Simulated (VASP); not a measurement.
Wanted: the native input for a VASP 6.6.1 run.

| Quantity | Value |
| --- | --- |
| Task | single point |
| Functional | PBEsol |
| Dispersion | D4 |
| Potentials or basis | VASP PAW PBE potentials, release 64 (Se, W_sv) |
| Cutoff | 400 eV |
| k mesh | 12 × 12 × 1 |
| Occupations | gaussian, width 0.04 eV |
| Spin | no spin polarisation |
| Dipole correction | yes |
| Further INCAR settings | ALGO = Normal; EDIFF = 1e-06; NBANDS = 20; NELMDL = -8 |

The structure of WSe2 lies in POSCAR:

```
WSe2
1.0
    3.3033090957      0.0000000000      0.0000000000
   -1.6516545479      2.8607495934      0.0000000000
    0.0000000000      0.0000000000     25.0400000000
Se W
2 1
Direct
    0.6666666667      0.3333333333      0.3063336259
    0.6666666667      0.3333333333      0.4387215603
    0.3333333333      0.6666666667      0.3724914231
```

The input as run:

INCAR

```
  PREC = Accurate
  ENCUT = 400
  EDIFF = 1E-6
  ISMEAR = 0
  SIGMA = 0.04
  LREAL = F
  LASPH = T
  NELM = 120
  ALGO = Normal
  ISIF = 2
  LWAVE = F
  LCHARG = T
  LDIPOL = T
  IDIPOL = 3
  DIPOL = 0.5 0.5 0.373
  GGA = PS
  IVDW = 13
  LELF = T
  LVHAR = T
  LVACPOTAV = T
  NBANDS = 20
  GGA_COMPAT = F
  NELMDL = -8
```

KPOINTS

```
Automatic mesh
0
Gamma
  12 12 1
```

Potentials or basis: VASP PAW PBE potentials, release 64 (Se, W_sv).

Run with:

```bash
$ cat potpaw_PBE.64/Se/POTCAR potpaw_PBE.64/W_sv/POTCAR > POTCAR
$ mpirun -np 1 vasp_std > vasp.out
```

It gave:

```json
{"Largest force": "0.077 eV/Å", "Band gap on the k mesh": "1.55 eV", "Dispersion energy per atom": "-0.189 eV"}
```

Caveat: the PAW data sets were made with another functional, which shifts forces and pressure a little; spin-orbit coupling is left out, which moves the levels of the heavy elements.

It took 3.5 min on 1 thread of Intel Xeon 8259CL, with other jobs on the host, peak memory 0.32 GiB.
